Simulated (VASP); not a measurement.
# RbCaBr3 in VASP: further runs

The runs below take RbCaBr3 through single point, with LDA.

Everything below comes from runs of VASP 6.6.1. Logs are shortened: lines on timing, memory, paths and dates and some standing lists are left out, and cuts for length are marked.

### 1 The cell of the first run

It takes space group Pm-3m (No. 221, cubic). Conventional cell: a = 5.737 Å, b = 5.737 Å, c = 5.737 Å, α = 90.00°, β = 90.00°, γ = 90.00°. Within 5.3 Å of Rb (site symmetry m-3m) lie 12 Br at 4.06 Å and 8 Ca at 4.97 Å. Within 3.8 Å of Ca (site symmetry m-3m) lie 6 Br at 2.87 Å. Br (site symmetry 4/mmm) has 2 Ca at 2.87 Å within 3.8 Å.

### 2 Single point, LDA

Input file INCAR:

```
SYSTEM = RbCaBr3
  PREC = Accurate
  ENCUT = 500
  EDIFF = 1E-6
  ISMEAR = 0
  SIGMA = 0.01
  LREAL = .FALSE.
  LASPH = .TRUE.
  NELM = 120
  ALGO = Normal
  ISIF = 2
  LWAVE = .FALSE.
  LCHARG = .FALSE.
  NBANDS = 28
  GGA_COMPAT = .FALSE.
```

Input file KPOINTS:

```
Automatic mesh
0
G
  4 4 4
  0 0 0
```

Input file POSCAR:

```
RbCaBr3
1.0
    5.7366900000      0.0000000000      0.0000000000
    0.0000000000      5.7366900000      0.0000000000
    0.0000000000      0.0000000000      5.7366900000
Rb Ca Br
1 1 3
Direct
    0.5000000000      0.5000000000      0.5000000000
    0.0000000000      0.0000000000      0.0000000000
    0.5000000000      0.0000000000      0.0000000000
    0.0000000000      0.5000000000      0.0000000000
    0.0000000000      0.0000000000      0.5000000000
```

Potentials or basis: VASP PAW LDA potentials, release 64 (Rb_sv, Ca_sv, Br).

Started as:

```sh
cat potpaw_LDA.64/Rb_sv/POTCAR potpaw_LDA.64/Ca_sv/POTCAR potpaw_LDA.64/Br/POTCAR > POTCAR
mpirun -np 1 vasp_std > vasp.out
```

OUTCAR:

```text
SYSTEM = RbCaBr3
   PREC = Accurate
   ENCUT = 500
   EDIFF = 1E-6
   ISMEAR = 0
   LREAL = .FALSE.
   LASPH = .TRUE.
   NELM = 120
   ISIF = 2

 ion  position               nearest neighbor table
   1  0.500  0.500  0.500-   3 4.06   4 4.06   5 4.06   3 4.06   4 4.06   3 4.06   5 4.06   3 4.06
                             4 4.06   5 4.06   4 4.06   5 4.06
   2  0.000  0.000  0.000-   3 2.87   4 2.87   5 2.87   5 2.87   4 2.87   3 2.87
   3  0.500  0.000  0.000-   2 2.87   2 2.87   1 4.06   1 4.06   1 4.06   1 4.06
   4  0.000  0.500  0.000-   2 2.87   2 2.87   1 4.06   1 4.06   1 4.06   1 4.06
   5  0.000  0.000  0.500-   2 2.87   2 2.87   1 4.06   1 4.06   1 4.06   1 4.06

  LATTYP: Found a simple cubic cell.
 ALAT       =     5.7366900000

  Lattice vectors:

 A1 = (   5.7366900000,   0.0000000000,   0.0000000000)
 A2 = (   0.0000000000,   5.7366900000,   0.0000000000)
 A3 = (   0.0000000000,   0.0000000000,   5.7366900000)

Analysis of symmetry for initial positions (statically):
=====================================================================
 Subroutine PRICEL returns:
 Original cell was already a primitive cell.

 Routine SETGRP: Setting up the symmetry group for a
 simple cubic supercell.

 Subroutine GETGRP returns: Found 48 space group operations
 (whereof 48 operations were pure point group operations)
 out of a pool of 48 trial point group operations.

The static configuration has the point symmetry O_h .

Analysis of symmetry for dynamics (positions and initial velocities):
=====================================================================
 Subroutine PRICEL returns:
 Original cell was already a primitive cell.

 Routine SETGRP: Setting up the symmetry group for a
 simple cubic supercell.

 Subroutine GETGRP returns: Found 48 space group operations
 (whereof 48 operations were pure point group operations)
 out of a pool of 48 trial point group operations.

The dynamic configuration has the point symmetry O_h .

 Subroutine INISYM returns: Found 48 space group operations
 (whereof 48 operations are pure point group operations),
 and found     1 'primitive' translations

----------------------------------------------------------------------------------------

                                     Primitive cell

  volume of cell :     188.7922

  direct lattice vectors                    reciprocal lattice vectors
     5.736690000  0.000000000  0.000000000     0.174316548  0.000000000  0.000000000
     0.000000000  5.736690000  0.000000000     0.000000000  0.174316548  0.000000000
     0.000000000  0.000000000  5.736690000     0.000000000  0.000000000  0.174316548

  length of vectors
     5.736690000  5.736690000  5.736690000     0.174316548  0.174316548  0.174316548

  position of ions in fractional coordinates (direct lattice)
     0.500000000  0.500000000  0.500000000
     0.000000000  0.000000000  0.000000000
     0.500000000  0.000000000  0.000000000
     0.000000000  0.500000000  0.000000000
     0.000000000  0.000000000  0.500000000

  ion indices of the primitive-cell ions
   primitive index   ion index
                 1           1
                 2           2
                 3           3
                 4           4
                 5           5

----------------------------------------------------------------------------------------

 KPOINTS: Automatic mesh

Automatic generation of k-mesh.
 Grid dimensions read from file:
 generate k-points for:    4    4    4

 Generating k-lattice:

  Cartesian coordinates                     Fractional coordinates (reciprocal lattice)
     0.043579137  0.000000000  0.000000000     0.250000000  0.000000000  0.000000000
     0.000000000  0.043579137  0.000000000     0.000000000  0.250000000  0.000000000
     0.000000000  0.000000000  0.043579137     0.000000000  0.000000000  0.250000000

  Length of vectors
     0.043579137  0.043579137  0.043579137

  Shift w.r.t. Gamma in fractional coordinates (k-lattice)
     0.000000000  0.000000000  0.000000000

 Subroutine IBZKPT returns following result:
 ===========================================

 Found     10 irreducible k-points:

 Following reciprocal coordinates:
            Coordinates               Weight
  0.000000  0.000000  0.000000      1.000000
  0.250000  0.000000  0.000000      6.000000
  0.500000  0.000000  0.000000      3.000000
  0.250000  0.250000  0.000000     12.000000
  0.500000  0.250000  0.000000     12.000000
  0.500000  0.500000  0.000000      3.000000
  0.250000  0.250000  0.250000      8.000000
  0.500000  0.250000  0.250000     12.000000
  0.500000  0.500000  0.250000      6.000000
  0.500000  0.500000  0.500000      1.000000
   k-points           NKPTS =     10   k-points in BZ     NKDIM =     10   number of bands    NBANDS=     28
   number of dos      NEDOS =    301   number of ions     NIONS =      5
   total plane-waves  NPLWV =  74088
   dimension x,y,z NGX =    42 NGY =   42 NGZ =   42
   dimension x,y,z NGXF=    84 NGYF=   84 NGZF=   84
   ions per type =               1   1   3
   NGX,Y,Z   is equivalent  to a cutoff of  12.17, 12.17, 12.17 a.u.
   NGXF,Y,Z  is equivalent  to a cutoff of  24.34, 24.34, 24.34 a.u.
 SYSTEM =  RbCaBr3
   PREC   = accura    normal or accurate (medium, high low for compatibility)
   ISTART =      0    job   : 0-new  1-cont  2-samecut
   ICHARG =      2    charge: 1-file 2-atom 10-const
   ISPIN  =      1    spin polarized calculation?
   LNONCOLLINEAR =      F non collinear calculations
   LSORBIT =      F    spin-orbit coupling
   LASPH  =      T    aspherical Exc in radial PAW
   ENCUT  =  500.0 eV  36.75 Ry    6.06 a.u.  10.46 10.46 10.46*2*pi/ulx,y,z
   NELM   =    120;   NELMIN=  2; NELMDL= -5     # of ELM steps
   EDIFF  = 0.1E-05   stopping-criterion for ELM
   LREAL  =      F    real-space projection
   EDIFFG = 0.1E-04   stopping-criterion for IOM
   NSW    =      0    number of steps for IOM
   IBRION =     -1    ionic relax: 0-MD 1-quasi-New 2-CG
   NFREE  =      0    steps in history (QN), initial steepest desc. (CG)
   ISIF   =      2    stress and relaxation
   ISYM   =      2    0-nonsym 1-usesym 2-fastsym
   POTIM  = 0.5000    time-step for ionic-motion
   TEBEG  =    0.0;   TEEND  =   0.0 temperature during run
   PSTRESS=    0.0 pullay stress
   NELECT =      40.0000    total number of electrons
   NUPDOWN=      -1.0000    fix difference up-down
   EMIN   =  10.00;   EMAX   =-10.00  energy-range for DOS
   EFERMI =   0.00;   METHOD = LEGACY
   ISMEAR =     0;   SIGMA  =   0.01  broadening in eV -4-tet -1-fermi 0-gaus
   EFERMI_NEDOS =   21; number of points for ismear=-14 and -15
   IALGO  =     38    algorithm
   IMIX   =      4    mixing-type and parameters
     AMIX     =   0.40;   BMIX     =  1.00
     AMIX_MAG =   1.60;   BMIX_MAG =  1.00
  volume/ion in A,a.u.               =      37.76       254.81
  Fermi-wavevector in a.u.,A,eV,Ry     =   0.975963  1.844303 12.959606  0.952504
  Thomas-Fermi vector in A             =   2.106544
   LORBIT       =      0    0 simple, 1 ext, 2 COOP (PROOUT), +10 PAW based schemes
   GGA     = CA    functional components
   LHFCALC =     F    Hartree Fock is set to
   AEXX    =    0.0000 exact exchange contribution
   IVDW    =     0    specifies the selected vdW correction
   LEPSILON=     F    determine dielectric tensor
   LRPA    =     F    only Hartree local field effects (RPA)
 non-spin polarized calculation
 Gauss-broadening in eV      SIGMA  =   0.01
  energy-cutoff  :      500.00
  volume of cell :      188.79
 maximum number of plane-waves:      4828
 NGX is ok and might be reduce to    42
   NGX = 21   NGY = 21   NGZ = 21

 number of electron      40.0000012 magnetization

 Free energy of the ion-electron system (eV)
  ---------------------------------------------------
  ext. energy  EPLUGINS =         0.00000000
  ---------------------------------------------------
  free energy    TOTEN  =       -19.17018554 eV

  energy without entropy =      -19.17018554  energy(sigma->0) =      -19.17018554

 E-fermi :  -1.0808     XC(G=0):  -7.8932

 val. band max:       -1.1471346241   @ k =   0.5000   0.5000   0.5000
 cond. band min:       2.5385776578   @ k =   0.0000   0.0000   0.0000
 fundamental gap:      3.6857122819
 Fermi energy:        -1.0808340105

 k-point     1 :       0.0000    0.0000    0.0000
  band No.  band energies     occupation
      1     -39.7284      2.00000
      2     -26.3396      2.00000
      3     -21.0616      2.00000
      4     -21.0616      2.00000
      5     -21.0616      2.00000
      6     -14.1867      2.00000
[... 20 lines left out ...]
     27       4.7686      0.00000
     28       4.8220      0.00000

 k-point     2 :       0.2500    0.0000    0.0000
  band No.  band energies     occupation
      1     -39.7284      2.00000
      2     -26.3395      2.00000
      3     -21.0705      2.00000
      4     -21.0615      2.00000
      5     -21.0615      2.00000
      6     -14.1383      2.00000
[... 20 lines left out ...]
     27       5.0443      0.00000
     28       5.2246      0.00000

 k-point     3 :       0.5000    0.0000    0.0000
  band No.  band energies     occupation
      1     -39.7284      2.00000
      2     -26.3394      2.00000
      3     -21.0794      2.00000
      4     -21.0614      2.00000
      5     -21.0614      2.00000
      6     -14.0894      2.00000
[... 20 lines left out ...]
     27       5.3169      0.00000
     28       5.9067      0.00000

 k-point     4 :       0.2500    0.2500    0.0000
  band No.  band energies     occupation
      1     -39.7284      2.00000
      2     -26.3394      2.00000
      3     -21.0704      2.00000
      4     -21.0704      2.00000
      5     -21.0614      2.00000
      6     -14.0872      2.00000
[... 144 lines left out ...]
     27       6.1026      0.00000
     28       6.1161      0.00000

 k-point     9 :       0.5000    0.5000    0.2500
  band No.  band energies     occupation
      1     -39.7283      2.00000
      2     -26.3391      2.00000
      3     -21.0790      2.00000
      4     -21.0790      2.00000
      5     -21.0700      2.00000
      6     -13.9209      2.00000
[... 20 lines left out ...]
     27       5.5541      0.00000
     28       6.0583      0.00000

 k-point    10 :       0.5000    0.5000    0.5000
  band No.  band energies     occupation
      1     -39.7283      2.00000
      2     -26.3390      2.00000
      3     -21.0789      2.00000
      4     -21.0789      2.00000
      5     -21.0789      2.00000
      6     -13.8662      2.00000
[... 20 lines left out ...]
     27       5.1461      0.00000
     28       6.9897      0.00000

------------------------ aborting loop because EDIFF is reached ----------------------------------------

  FORCE on cell =-STRESS in cart. coord.  units (eV):
  Direction    XX          YY          ZZ          XY          YZ          ZX
  --------------------------------------------------------------------------------------
  -------------------------------------------------------------------------------------
  Total       -2.8105981     -2.8105981     -2.8105981      0.0000000     -0.0000000      0.0000000
  in kB      -23.8520213    -23.8520213    -23.8520213      0.0000000     -0.0000000      0.0000000
  external PRESSURE =     -23.8520213 kB  Pullay stress =       0.0000000 kB

 VOLUME and BASIS-vectors are now :
 -----------------------------------------------------------------------------
  energy-cutoff  :      500.00
  volume of cell :      188.79
      direct lattice vectors                 reciprocal lattice vectors
     5.736690000  0.000000000  0.000000000     0.174316548  0.000000000  0.000000000
     0.000000000  5.736690000  0.000000000     0.000000000  0.174316548  0.000000000
     0.000000000  0.000000000  5.736690000     0.000000000  0.000000000  0.174316548

 POSITION                                       TOTAL-FORCE (eV/Angst)
 -----------------------------------------------------------------------------------
      2.86835      2.86835      2.86835         0.000000      0.000000      0.000000
      0.00000      0.00000      0.00000         0.000000      0.000000      0.000000
      2.86835      0.00000      0.00000         0.000000      0.000000      0.000000
      0.00000      2.86835      0.00000         0.000000      0.000000      0.000000
      0.00000      0.00000      2.86835         0.000000      0.000000      0.000000
 -----------------------------------------------------------------------------------
    total drift:                                0.000000      0.000000     -0.000000

  FREE ENERGIE OF THE ION-ELECTRON SYSTEM (eV)
  ---------------------------------------------------
  free  energy   TOTEN  =       -19.1701855437 eV

  energy  without entropy=      -19.1701855437  energy(sigma->0) =      -19.17018554
```

It took 41 s on 1 thread of Intel Xeon 8259CL, shared host; peak memory 0.24 GiB.

What came out:

| Item | Value |
| --- | --- |
| Free energy | -19.1702 eV |
| Pressure | -2.4 GPa |
| Band gap on the k mesh | 3.69 eV (least direct gap 3.98 eV) |

A k mesh can miss the band edges.

### 3 Single point, LDA

Input file INCAR:

```
SYSTEM = RbCaBr3
PREC     = Accurate       ! precision mode
ENCUT    = 500            ! plane-wave cutoff, eV
EDIFF    = 1E-6           ! SCF threshold, eV
ISMEAR   = 0              ! smearing method
SIGMA    = 0.01           ! smearing width, eV
LREAL    = .False.        ! projectors in reciprocal space
LASPH    = .True.         ! aspherical terms in the spheres
NELM     = 120            ! most SCF steps
ALGO     = Normal         ! electronic algorithm
ISIF     = 2              ! what is computed and relaxed
LWAVE    = .False.        ! write WAVECAR
LCHARG   = .False.        ! write CHGCAR
GGA      = CA             ! functional
NBANDS   = 28             ! bands
GGA_COMPAT= .False.
```

Input file KPOINTS:

```
Automatic mesh
0
Gamma
  4 4 4
  0 0 0
```

POSCAR, as its differences from that of step 2:

```diff
@@ -10,3 +10,3 @@
     0.0000000000      0.0000000000      0.0000000000
-    0.5000000000      0.0000000000      0.0000000000
+    0.5000000000      0.0017431655      0.0000000000
     0.0000000000      0.5000000000      0.0000000000
```

Potentials or basis: VASP PAW LDA potentials, release 64 (Rb_sv, Ca_sv, Br).

Started as:

```sh
cat potpaw_LDA.64/Rb_sv/POTCAR potpaw_LDA.64/Ca_sv/POTCAR potpaw_LDA.64/Br/POTCAR > POTCAR
mpirun -np 1 vasp_std > vasp.out
```

It took 1.7 min on 1 thread of Intel Xeon 8259CL, shared host; peak memory 0.3 GiB.

Results (log left out):

```
Free energy            : -19.1702 eV
Pressure               : -2.4 GPa
Largest force          : 0.006 eV/Å
Band gap on the k mesh : 3.69 eV (least direct gap 3.98 eV)
```

Forces in eV/Å, atoms in the order of the input:
```
Rb   0.000 -0.002  0.000
Ca   0.000  0.001  0.000
Br   0.000 -0.003  0.000
Br   0.000  0.006  0.000
Br   0.000 -0.001  0.000
```

Levels at points of the mesh, in eV from the valence-band top:
```csv
k point,band 16,band 17,band 18,band 19,band 20,band 21,band 22,band 23,band 24,band 25
"(0.00, 0.00, 0.00)",-0.56,-0.56,-0.30,-0.30,-0.30,3.69,4.56,4.56,4.56,5.75
"(0.50, 0.00, 0.00)",-0.90,-0.90,-0.72,-0.42,-0.42,4.71,5.33,5.62,5.62,5.64
"(0.00, 0.50, 0.00)",-0.90,-0.90,-0.72,-0.42,-0.42,4.71,5.33,5.62,5.62,5.64
"(0.00, 0.00, 0.50)",-0.90,-0.90,-0.72,-0.42,-0.42,4.71,5.33,5.62,5.62,5.64
"(0.50, 0.50, 0.00)",-0.94,-0.94,-0.88,-0.88,-0.01,5.67,5.67,5.75,6.19,6.46
"(0.00, 0.50, 0.50)",-0.94,-0.94,-0.88,-0.88,-0.01,5.67,5.67,5.75,6.19,6.46
"(0.50, 0.00, 0.50)",-0.94,-0.94,-0.88,-0.88,-0.01,5.67,5.67,5.75,6.19,6.46
"(0.50, 0.50, 0.50)",-1.40,-1.40,0.00,0.00,0.00,5.22,6.01,6.01,6.01,6.29
```
